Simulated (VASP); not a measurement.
BeSnC:

```
Be Sn C
1.0
     3.64859    0.00000    0.00000
     0.00000    3.64859    0.00000
     0.00000    0.00000    6.89828
Be Sn C
2 2 2
Direct
  0.50000 0.00000 0.02962
  0.00000 0.50000 0.97038
  0.50000 0.00000 0.64087
  0.00000 0.50000 0.35913
  0.00000 0.00000 0.00000
  0.50000 0.50000 0.00000
```

| Item | Value |
| --- | --- |
| Program | VASP 6.6.1 |
| Task | relaxation of cell and atoms |
| Functional | PBE |
| Potentials or basis | VASP PAW PBE potentials, release 64 (Be, Sn_d, C) |
| Cutoff | 600 eV |
| k mesh | 10 × 10 × 6 |
| Occupations | gaussian, width 0.1 eV |
| Spin | no spin polarisation |

At the start: pressure 0.3 GPa; volume 15.31 Å³/atom.

Problem. How do energy, volume and symmetry change on relaxing?

Solution. Over 19 steps the energy falls by 6.8 meV/atom and the volume is 16.01 Å³/atom (+4.6 %); space group P4/nmm (No. 129, to 0.1 Å) before and after.

The path:
```csv
step,energy change (eV),largest force (eV/Å),pressure (GPa),volume (Å³)
1,0.0000,0.1338,0.29,91.83
2,-0.0064,0.1209,0.19,92.20
3,-0.0227,0.0607,-0.08,93.29
4,-0.0324,0.0696,-0.50,95.40
5,-0.0336,0.0522,-0.42,94.89
6,-0.0317,0.0458,0.89,93.82
7,-0.0346,0.0402,0.05,94.50
8,-0.0352,0.0369,0.04,94.59
9,-0.0361,0.0440,0.02,94.81
10,-0.0357,0.0951,-0.02,95.24
11,-0.0363,0.0490,0.00,94.96
12,-0.0368,0.0468,0.01,95.04
13,-0.0380,0.0397,0.00,95.25
14,-0.0397,0.0225,-0.01,95.68
15,-0.0391,0.0289,-0.20,96.53
16,-0.0403,0.0083,-0.08,95.99
17,-0.0399,0.0095,0.38,95.62
18,-0.0404,0.0059,0.07,95.87
19,-0.0405,0.0034,0.05,96.04
```

Final structure:
```
Be Sn C
1.0
     3.61217    0.00000    0.00000
     0.00000    3.61217    0.00000
     0.00000    0.00000    7.36059
Be Sn C
2 2 2
Direct
  0.50000 0.00000 0.01495
  0.00000 0.50000 0.98505
  0.50000 0.00000 0.64446
  0.00000 0.50000 0.35554
  0.00000 0.00000 0.00000
  0.50000 0.50000 0.00000
```

Cost: the PBE cell relaxation behind this (6 atoms in its input) took 53 min of wall time on one MPI rank of virtual AMD Turin. Command: `mpirun -np 1 vasp_std > vasp.out`. The host was shared, so the time is rough.
